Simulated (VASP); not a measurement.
Write the native input for VASP 6.6.1 that does the following.

```
Task                   : single point
Functional             : PBE
Dispersion             : D3(BJ)
Potentials or basis    : VASP PAW PBE potentials, release 64 (Sn_d, O)
Cutoff                 : 600 eV
k mesh                 : 4 × 4 × 4
Occupations            : gaussian, width 0.1 eV
Spin                   : no spin polarisation
Dipole correction      : no
Further INCAR settings : ALGO = Normal; EDIFF = 1e-06; NBANDS = 17
```

The structure of SnO lies in POSCAR:

```
SnO
1.0
    4.7800965654      0.0000000000      0.0000000000
    0.0000000000      4.7800965654      0.0000000000
    0.0000000000      0.0000000000      4.7800965654
Sn O
1 1
Direct
    0.0000000000      0.0000000000      0.0000000000
    0.5000000000      0.5000000000      0.5000000000
```

One way to write it, as run:

INCAR

```
ALGO = Normal
EDIFF = 1E-6
ENCUT = 600
GGA = PE
GGA_COMPAT = False
ISIF = 2
ISMEAR = 0
IVDW = 12
LASPH = True
LCHARG = True
LELF = True
LREAL = False
LVHAR = True
LWAVE = False
NBANDS = 17
NELM = 120
PREC = Accurate
SIGMA = 0.1
```

KPOINTS

```
k-points
0
Gamma
  4 4 4
```

Potentials or basis: VASP PAW PBE potentials, release 64 (Sn_d, O).

The run is started by

```console
$ cat potpaw_PBE.64/Sn_d/POTCAR potpaw_PBE.64/O/POTCAR > POTCAR
$ mpirun -np 1 vasp_std > vasp.out
```

It gave:

```yaml
Pressure: -6.7 GPa
Band_gap_on_the_k_mesh: zero (band 10 reaches -1.42 eV, above the bottom of band 11 at -1.45 eV)
Dispersion_energy_per_atom: -0.119 eV
```

Caveat: spin-orbit coupling is left out, which moves the levels of the heavy elements; pairwise dispersion overbinds metals, which lowers pressure and volume.

Run time: 43 s on 1 thread of AMD EPYC 9R45 (Zen 5), on a shared host, peak memory 0.21 GiB.
